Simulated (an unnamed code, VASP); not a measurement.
Two plane-wave programs on PbS

```xyz
2
Lattice="0.0000 2.9706 2.9706 2.9706 0.0000 2.9706 2.9706 2.9706 0.0000" Properties=species:S:1:pos:R:3 pbc="T T T"
Pb    0.0000    0.0000    0.0000
S     2.9706    2.9706    2.9706
```

Alike in both runs: task single point; functional PBE; k mesh 8 × 8 × 8; occupations fermi-dirac, width 0.02 eV; no spin polarisation.

|  | VASP | unnamed code |
| --- | --- | --- |
| version | VASP 6.6.1 | unnamed code |
| potentials or method | VASP PAW PBE potentials, release 64 (Pb_d, S) | plane waves, PAW |
| plane-wave cutoff (eV) | 520 | 420 |
| valence electrons in the cell | 20 | 20 |

|  | VASP | unnamed code | unnamed code less VASP |
| --- | --- | --- | --- |
| pressure (GPa) | 1.9 | 1.9 | +0.07 |

Neither program's run includes spin-orbit coupling.

Cost of the runs:

|  | VASP | unnamed code |
| --- | --- | --- |
| wall time | not given | 2.3 s |
| run on | 1 core | 2 threads |
| processor | Intel Xeon Platinum 8559C (Emerald Rapids) | not recorded |
| launch command | `mpirun -np 1 vasp_std > vasp.out` | `dft run input.yaml --threads 2 --pin off --max-ram 2211MiB --backend cpu --events-out ev --progress --plain --runs-dir out` |

Each time is that of a single run on a shared host, so it is rough. A time includes anything else that the run computed. The unnamed code was a development build. These times show the scale of the cost.
